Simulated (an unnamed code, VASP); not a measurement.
## One calculation of Si2Ni, two programs

```
CELL_PARAMETERS angstrom
-0.08526 2.55766 2.52954
2.75046 -0.12830 2.57258
2.77412 2.62436 -0.15196
ATOMIC_POSITIONS crystal
Si 0.25279 0.25051 0.25003
Si 0.74867 0.74997 0.74820
Ni 0.99854 0.99952 0.00178
```

Change from the starting cell: cell sheared at random, sigma 0.03, atoms nudged by 0.01 Å.

Alike in both runs: task single point; functional PBEsol; k mesh 12 × 12 × 12; occupations gaussian, width 0.15 eV; no spin polarisation.

```csv
,VASP,unnamed code
version,VASP 6.6.1,unnamed code
potentials or method,"VASP PAW PBE potentials, release 64 (Si, Ni)","scalar-relativistic, plane waves, PAW"
plane-wave cutoff (eV),520,420
valence electrons in the cell,18,26
```

```tsv
	VASP	unnamed code	unnamed code less VASP
gap on the k mesh at the Fermi level (eV)	none	none	-
pressure (GPa)	1.7	1.5	-0.14
traceless stress, the component that is largest in VASP (GPa)	9.89	9.88	-0.012
rms of the force components (eV/Å)	0.288	0.287	-0.0015
```

VASP's potentials were made for PBE, not for PBEsol. Atom by atom the forces differ by 0.002 eV/Å (rms over components). A gap of «none» marks a metal or a gap that the smearing closes. VASP's potentials hold 18 valence electrons a cell and the unnamed code's 26, so a difference there can come from the potentials and not from the codes.

Cost of the runs:

|  | VASP | unnamed code |
| --- | --- | --- |
| wall time | not given | 13 s |
| run on | 1 core | 1 thread |
| processor | Intel Xeon 8259CL | AMD EPYC 9R45 (Zen 5) |
| launch command | `mpirun -np 1 vasp_std > vasp.out` | `dft run input.yaml --threads 1 --pin off --max-ram 2560MiB --backend cpu --events-out ev --progress --plain --runs-dir out` |

Each time is that of a single run on a shared host, so it is rough. A run may also have computed things that aren't shown. The unnamed code was a development build.
